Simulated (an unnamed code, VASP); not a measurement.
# Ba2Tl5V3O12: VASP beside the unnamed code

INCAR

```
SYSTEM = Ba2Tl5V3O12
PREC     = Accurate       ! precision mode
ENCUT    = 520            ! plane-wave cutoff, eV
EDIFF    = 1E-6           ! SCF threshold, eV
ISMEAR   = -1             ! smearing method
SIGMA    = 0.05           ! smearing width, eV
LREAL    = Auto         
LASPH    = .True.         ! aspherical terms in the spheres
NELM     = 150            ! most SCF steps
ALGO     = Normal         ! electronic algorithm
ISIF     = 2              ! what is computed and relaxed
LWAVE    = .False.        ! write WAVECAR
LCHARG   = .True.         ! write CHGCAR
ISPIN    = 2              ! spin polarisation
MAGMOM   = 0 0 2 2 2 0 0 0 0 0 0 0 0 0 0 0 0 0 0 0 0 0 ! initial moments
LORBIT   = 11             ! projections on sites
LMAXMIX  = 4              ! l up to which the mixer works
GGA      = PE             ! functional
LVHAR    = .True.       
NBANDS   = 119            ! bands
KPAR     = 4
```

Contents of KPOINTS:

```
Automatic mesh
0
Gamma
  3 3 3
  0 0 0
```

File POSCAR:

```
Ba2Tl5V3O12
1.0
    8.0994821094      0.0000000000      0.0000000000
   -4.0497460211      7.0143642095      0.0000000000
    0.0000000000      0.0000000000      6.8748270567
Ba V Tl O
2 3 5 12
Direct
    0.0000000000      0.0000000000      0.2355200000
    0.0000000000      0.0000000000      0.7644800000
    0.5000000000      0.0000000000      0.0000000000
    0.0000000000      0.5000000000      0.0000000000
    0.5000000000      0.5000000000      0.0000000000
    0.5000000000      0.0000000000      0.5000000000
    0.0000000000      0.5000000000      0.5000000000
    0.5000000000      0.5000000000      0.5000000000
    0.3333300000      0.6666700000      0.2248900000
    0.6666700000      0.3333300000      0.7751100000
    0.3389000000      0.3433400000      0.8144400000
    0.6566600000      0.9955600000      0.8144400000
    0.0044400000      0.6611000000      0.8144400000
    0.3433400000      0.3389000000      0.1855600000
    0.9955600000      0.6566600000      0.1855600000
    0.6611000000      0.0044400000      0.1855600000
    0.6611000000      0.6566600000      0.1855600000
    0.3433400000      0.0044400000      0.1855600000
    0.9955600000      0.3389000000      0.1855600000
    0.6566600000      0.6611000000      0.8144400000
    0.0044400000      0.3433400000      0.8144400000
    0.3389000000      0.9955600000      0.8144400000
```

Contents of input.yaml:

```yaml
crystal:
  lattice:
    - [8.0994821094, 0.0, 0.0]
    - [-4.0497460211, 7.0143642095, 0.0]
    - [0.0, 0.0, 6.8748270567]
  atoms:
    - { symbol: Ba, position: [0.0, 0.0, 0.23552] }
    - { symbol: Ba, position: [0.0, 0.0, 0.76448] }
    - { symbol: V, position: [0.5, 0.0, 0.0], spin: 2.0 }
    - { symbol: V, position: [0.0, 0.5, 0.0], spin: 2.0 }
    - { symbol: V, position: [0.5, 0.5, 0.0], spin: 2.0 }
    - { symbol: Tl, position: [0.5, 0.0, 0.5] }
    - { symbol: Tl, position: [0.0, 0.5, 0.5] }
    - { symbol: Tl, position: [0.5, 0.5, 0.5] }
    - { symbol: Tl, position: [0.33333, 0.66667, 0.22489] }
    - { symbol: Tl, position: [0.66667, 0.33333, 0.77511] }
    - { symbol: O, position: [0.3389, 0.34334, 0.81444] }
    - { symbol: O, position: [0.65666, 0.99556, 0.81444] }
    - { symbol: O, position: [0.00444, 0.6611, 0.81444] }
    - { symbol: O, position: [0.34334, 0.3389, 0.18556] }
    - { symbol: O, position: [0.99556, 0.65666, 0.18556] }
    - { symbol: O, position: [0.6611, 0.00444, 0.18556] }
    - { symbol: O, position: [0.6611, 0.65666, 0.18556] }
    - { symbol: O, position: [0.34334, 0.00444, 0.18556] }
    - { symbol: O, position: [0.99556, 0.3389, 0.18556] }
    - { symbol: O, position: [0.65666, 0.6611, 0.81444] }
    - { symbol: O, position: [0.00444, 0.34334, 0.81444] }
    - { symbol: O, position: [0.3389, 0.99556, 0.81444] }
kpoints:
  mp_grid: { grid: [3, 3, 3] }
scf:
  occupations: { method: fermi_dirac, width: 0.05 }
hamiltonian:
  xc: pbe
  pseudopotentials: { kind: all_electron, lapw: { basis_error: 0.003 } }
magnetization:
  spin_polarized: true
output:
  forces: true
  stress: true
  eigenvalues: true
```

Change from the starting cell: volume scaled by 0.98.

Alike in both runs: task single point; functional PBE; k mesh 3 × 3 × 3; occupations fermi-dirac, width 0.05 eV; collinear spin.

|  | VASP | unnamed code |
| --- | --- | --- |
| version | VASP 6.6.1 | unnamed code |
| potentials or method | VASP PAW PBE potentials, release 64 (Ba_sv, V_sv, Tl_d, O), cutoff 520 eV | all-electron LAPW, scalar-relativistic |

VASP gave:

- gap on the k mesh at the Fermi level (eV): none
- pressure (GPa): 2.6
- traceless stress, the component that is largest in VASP (GPa): 0.50
- rms of the force components (eV/Å): 0.152
- net moment per atom (μB): 0.00

Question: What did the unnamed code give for the same quantities?

Answer: gap on the k mesh at the Fermi level (eV): none; pressure (GPa): 2.0; traceless stress, the component that is largest in VASP (GPa): 0.59; rms of the force components (eV/Å): 0.128; net moment per atom (μB): 0.00.

Atom by atom the forces differ by 0.033 eV/Å (rms over components). A gap of «none» marks a metal or a gap that the smearing closes. The unnamed code ran all-electron here, and VASP with PAW potentials.

Spin-orbit coupling is off throughout. Noted on the unnamed code's run: the k mesh is thin for a metal, which can move the energy by tens of meV per atom.

Cost of the runs:

|  | VASP | unnamed code |
| --- | --- | --- |
| wall time | not given | 10 min |
| run on | 4 cores (one MPI rank each) | 8 threads |
| processor | Intel Xeon Platinum 8375C (Ice Lake) | AMD EPYC 7571 |
| launch command | `mpirun -np 4 vasp_std > vasp.out` | `dft run input.yaml --threads 8 --pin off --max-ram 30720MiB --backend cpu --events-out ev --progress --plain --runs-dir out` |

Each time is that of a single run on a shared host, so it is rough. A time includes anything else that the run computed. The unnamed code was a development build. These times show the scale of the cost.
